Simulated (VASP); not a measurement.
# ZrC (NiAs type) (P6_3/mmc) in VASP: notebook, part 2 of 2

VASP 6.6.1.

**5. Single point, PBEsol**

This run uses another cell than the first one, of 10.72 Å³/atom.

The input, INCAR:

```
SYSTEM = ZrC
  PREC = Accurate
  ENCUT = 600
  EDIFF = 1E-6
  ISMEAR = -1
  SIGMA = 0.05
  LREAL = .False.
  LASPH = .True.
  NELM = 120
  ALGO = Normal
  ISIF = 2
  LWAVE = .False.
  LCHARG = .True.
  GGA = PS
  LELF = .True.
  LVHAR = .True.
  NBANDS = 24
  GGA_COMPAT = .False.
```

The input, KPOINTS:

```
regular mesh
0
Gamma
  12 12 7
  0 0 0
```

The input, POSCAR:

```
ZrC
1.0
    3.1825981490      0.0000000000      0.0000000000
   -1.5912990745      2.7562108471      0.0000000000
    0.0000000000      0.0000000000      4.8878571959
C Zr
2 2
Direct
    0.0000000000      0.0000000000      0.0000000000
    0.0000000000      0.0000000000      0.5000000000
    0.3333333333      0.6666666667      0.2500000000
    0.6666666667      0.3333333333      0.7500000000
```

Potentials or basis: VASP PAW PBE potentials, release 64 (C, Zr_sv).

Run with:

```
$ cat potpaw_PBE.64/C/POTCAR potpaw_PBE.64/Zr_sv/POTCAR > POTCAR
$ mpirun -np 1 vasp_std > vasp.out
```

OUTCAR:

```text
SYSTEM = ZrC
   PREC = Accurate
   ENCUT = 600
   EDIFF = 1E-6
   ISMEAR = -1
   LREAL = .False.
   LASPH = .True.
   NELM = 120
   ISIF = 2
   GGA = PS

 ion  position               nearest neighbor table
   1  0.000  0.000  0.000-   3 2.21   4 2.21   4 2.21   3 2.21   4 2.21   3 2.21
   2  0.000  0.000  0.500-   3 2.21   4 2.21   4 2.21   3 2.21   4 2.21   3 2.21
   3  0.333  0.667  0.250-   1 2.21   2 2.21   1 2.21   2 2.21   1 2.21   2 2.21   4 3.06   4 3.06
                             4 3.06   4 3.06   4 3.06   4 3.06
   4  0.667  0.333  0.750-   1 2.21   2 2.21   1 2.21   2 2.21   1 2.21   2 2.21   3 3.06   3 3.06
                             3 3.06   3 3.06   3 3.06   3 3.06

  LATTYP: Found a hexagonal cell.
 ALAT       =     3.1825981490
 C/A-ratio  =     1.5358072138

  Lattice vectors:

 A1 = (   3.1825981490,   0.0000000000,   0.0000000000)
 A2 = (  -1.5912990745,   2.7562108471,   0.0000000000)
 A3 = (   0.0000000000,   0.0000000000,   4.8878571959)

Analysis of symmetry for initial positions (statically):
=====================================================================
 Subroutine PRICEL returns:
 Original cell was already a primitive cell.

 Routine SETGRP: Setting up the symmetry group for a
 hexagonal supercell.

 Subroutine GETGRP returns: Found 24 space group operations
 (whereof 12 operations were pure point group operations)
 out of a pool of 24 trial point group operations.

The static configuration has the point symmetry D_3d.
 The point group associated with its full space group is D_6h.

Analysis of symmetry for dynamics (positions and initial velocities):
=====================================================================
 Subroutine PRICEL returns:
 Original cell was already a primitive cell.

 Routine SETGRP: Setting up the symmetry group for a
 hexagonal supercell.

 Subroutine GETGRP returns: Found 24 space group operations
 (whereof 12 operations were pure point group operations)
 out of a pool of 24 trial point group operations.

The dynamic configuration has the point symmetry D_3d.
 The point group associated with its full space group is D_6h.

 Subroutine INISYM returns: Found 24 space group operations
 (whereof 12 operations are pure point group operations),
 and found     1 'primitive' translations

----------------------------------------------------------------------------------------

                                     Primitive cell

  volume of cell :      42.8759

  direct lattice vectors                    reciprocal lattice vectors
     3.182598149  0.000000000  0.000000000     0.314208692  0.181408473  0.000000000
    -1.591299074  2.756210847  0.000000000     0.000000000  0.362816945  0.000000000
     0.000000000  0.000000000  4.887857196     0.000000000  0.000000000  0.204588628

  length of vectors
     3.182598149  3.182598149  4.887857196     0.362816945  0.362816945  0.204588628

  position of ions in fractional coordinates (direct lattice)
     0.000000000  0.000000000  0.000000000
     0.000000000  0.000000000  0.500000000
     0.333333333  0.666666667  0.250000000
     0.666666667  0.333333333  0.750000000

  ion indices of the primitive-cell ions
[... 26 lines left out ...]

 Subroutine IBZKPT returns following result:
 ===========================================

 Found     76 irreducible k-points:

 Following reciprocal coordinates:
            Coordinates               Weight
  0.000000  0.000000  0.000000      1.000000
  0.083333  0.000000  0.000000      6.000000
  0.166667 -0.000000  0.000000      6.000000
  0.250000  0.000000  0.000000      6.000000
  0.333333 -0.000000  0.000000      6.000000
  0.416667 -0.000000  0.000000      6.000000
[... 16 lines left out ...]
  0.250000  0.000000  0.142857     12.000000
  0.333333 -0.000000  0.142857     12.000000
 [... further k-points ...]
   k-points           NKPTS =     76   k-points in BZ     NKDIM =     76   number of bands    NBANDS=     24
   number of dos      NEDOS =    301   number of ions     NIONS =      4
   total plane-waves  NPLWV =  31360
   dimension x,y,z NGX =    28 NGY =   28 NGZ =   40
   dimension x,y,z NGXF=    56 NGYF=   56 NGZF=   80
   ions per type =               2   2
   NGX,Y,Z   is equivalent  to a cutoff of  14.63, 14.63, 13.60 a.u.
   NGXF,Y,Z  is equivalent  to a cutoff of  29.25, 29.25, 27.21 a.u.
 SYSTEM =  ZrC
   PREC   = accura    normal or accurate (medium, high low for compatibility)
   ISTART =      0    job   : 0-new  1-cont  2-samecut
   ICHARG =      2    charge: 1-file 2-atom 10-const
   ISPIN  =      1    spin polarized calculation?
   LNONCOLLINEAR =      F non collinear calculations
   LSORBIT =      F    spin-orbit coupling
   LASPH  =      T    aspherical Exc in radial PAW
   ENCUT  =  600.0 eV  44.10 Ry    6.64 a.u.   6.36  6.36  9.76*2*pi/ulx,y,z
   NELM   =    120;   NELMIN=  2; NELMDL= -5     # of ELM steps
   EDIFF  = 0.1E-05   stopping-criterion for ELM
   LREAL  =      F    real-space projection
   EDIFFG = 0.1E-04   stopping-criterion for IOM
   NSW    =      0    number of steps for IOM
   IBRION =     -1    ionic relax: 0-MD 1-quasi-New 2-CG
   NFREE  =      0    steps in history (QN), initial steepest desc. (CG)
   ISIF   =      2    stress and relaxation
   ISYM   =      2    0-nonsym 1-usesym 2-fastsym
   POTIM  = 0.5000    time-step for ionic-motion
   TEBEG  =    0.0;   TEEND  =   0.0 temperature during run
   PSTRESS=    0.0 pullay stress
   NELECT =      32.0000    total number of electrons
   NUPDOWN=      -1.0000    fix difference up-down
   EMIN   =  10.00;   EMAX   =-10.00  energy-range for DOS
   EFERMI =   0.00;   METHOD = LEGACY
   ISMEAR =    -1;   SIGMA  =   0.05  broadening in eV -4-tet -1-fermi 0-gaus
   EFERMI_NEDOS =   21; number of points for ismear=-14 and -15
   IALGO  =     38    algorithm
   IMIX   =      4    mixing-type and parameters
     AMIX     =   0.40;   BMIX     =  1.00
     AMIX_MAG =   1.60;   BMIX_MAG =  1.00
  volume/ion in A,a.u.               =      10.72        72.34
  Fermi-wavevector in a.u.,A,eV,Ry     =   1.484980  2.806205 30.003095  2.205165
  Thomas-Fermi vector in A             =   2.598449
   LORBIT       =      0    0 simple, 1 ext, 2 COOP (PROOUT), +10 PAW based schemes
   GGA     = PS    functional components
   LHFCALC =     F    Hartree Fock is set to
   AEXX    =    0.0000 exact exchange contribution
   IVDW    =     0    specifies the selected vdW correction
   LEPSILON=     F    determine dielectric tensor
   LRPA    =     F    only Hartree local field effects (RPA)
 non-spin polarized calculation
  energy-cutoff  :      600.00
  volume of cell :       42.88
 maximum number of plane-waves:      1453
 NGX is ok and might be reduce to    28

 number of electron      32.0000001 magnetization

 Free energy of the ion-electron system (eV)
  ---------------------------------------------------
  ext. energy  EPLUGINS =         0.00000000
  ---------------------------------------------------
  free energy    TOTEN  =       -39.28162842 eV

  energy without entropy =      -39.27718097  energy(sigma->0) =      -39.27940469

 E-fermi :  12.2274     XC(G=0): -13.2478

 val. band max:       12.2092121047   @ k =   0.2500   0.2500   0.2857
 cond. band min:      12.2673401239   @ k =   0.0833   0.0833   0.1429
 fundamental gap:      0.0581280192
 Fermi energy:        12.2273835980

 k-point     1 :       0.0000    0.0000    0.0000
  band No.  band energies     occupation
      1     -35.3968      2.00000
      2     -35.1012      2.00000
      3     -14.6230      2.00000
      4     -13.1809      2.00000
      5     -13.1809      2.00000
      6     -12.9911      2.00000
[... 637 lines left out ...]
     23      19.2187      0.00000
     24      20.1197      0.00000

 [... further k-points ...]

------------------------ aborting loop because EDIFF is reached ----------------------------------------

  FORCE on cell =-STRESS in cart. coord.  units (eV):
  Direction    XX          YY          ZZ          XY          YZ          ZX
  --------------------------------------------------------------------------------------
  -------------------------------------------------------------------------------------
  Total       15.1158790     15.1158790     15.1011308     -0.0000000      0.0000000      0.0000000
  in kB      564.8475339    564.8475339    564.2964245     -0.0000000      0.0000000      0.0000000
  external PRESSURE =     564.6638308 kB  Pullay stress =       0.0000000 kB

 VOLUME and BASIS-vectors are now :
 -----------------------------------------------------------------------------
  energy-cutoff  :      600.00
  volume of cell :       42.88
      direct lattice vectors                 reciprocal lattice vectors
     3.182598149  0.000000000  0.000000000     0.314208692  0.181408473  0.000000000
    -1.591299074  2.756210847  0.000000000     0.000000000  0.362816945  0.000000000
     0.000000000  0.000000000  4.887857196     0.000000000  0.000000000  0.204588628

 POSITION                                       TOTAL-FORCE (eV/Angst)
 -----------------------------------------------------------------------------------
      0.00000      0.00000      0.00000        -0.000000     -0.000000     -0.000000
      0.00000      0.00000      2.44393        -0.000000     -0.000000     -0.000000
     -0.00000      1.83747      1.22196         0.000000     -0.000000     -0.000000
      1.59130      0.91874      3.66589        -0.000000      0.000000      0.000000
 -----------------------------------------------------------------------------------
    total drift:                                0.000000     -0.000000     -0.000000

  FREE ENERGIE OF THE ION-ELECTRON SYSTEM (eV)
  ---------------------------------------------------
  free  energy   TOTEN  =       -39.2816284204 eV

  energy  without entropy=      -39.2771809677  energy(sigma->0) =      -39.27940469
```

Wall time 2.5 min (1 thread of Intel Xeon 8259CL, shared host); peak memory 0.23 GiB.

What came out:

```yaml
Free_energy: -39.2816 eV
Pressure: 56.5 GPa
Band_gap_on_the_k_mesh: zero (bands 16 and 17 overlap by 1.50 eV)
```

Caveat: the cell stands under pressure; the PAW data sets were made with another functional, which shifts forces and pressure a little.

The gap in the log of VASP goes by the Fermi energy; the results here count the filled bands.